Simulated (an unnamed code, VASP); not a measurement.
# Sn: VASP beside the unnamed code

```
Sn
1.0
     3.54434    0.00000    0.00000
    -1.77217    3.06949    0.00000
     0.00000    0.00000    3.31174
Sn
1
Direct
  0.00000 0.00000 0.00000
```

Alike in both runs: task relaxation of cell and atoms; functional PBE; k mesh 6 × 6 × 6; occupations gaussian, width 0.1 eV; no spin polarisation.

```csv
,VASP,unnamed code
version,VASP 6.6.1,unnamed code
potentials or method,"VASP PAW PBE potentials, release 64 (Sn_d), cutoff 500 eV","scalar-relativistic, plane waves, PAW"
valence electrons in the cell,14,14
```

```csv
,VASP,unnamed code,unnamed code less VASP
"gap on the k mesh at the Fermi level, each at its own relaxed structure (eV)",none,none,-
relaxed volume (Å³/atom),28.75,28.69,-0.056
relaxed length of the cell vector where the two differ most in proportion (Å),3.176,3.169,-0.0069
```

A gap of «none» marks a metal or a gap that the smearing closes.

Noted on VASP's run: the volume moved by over 15 %.
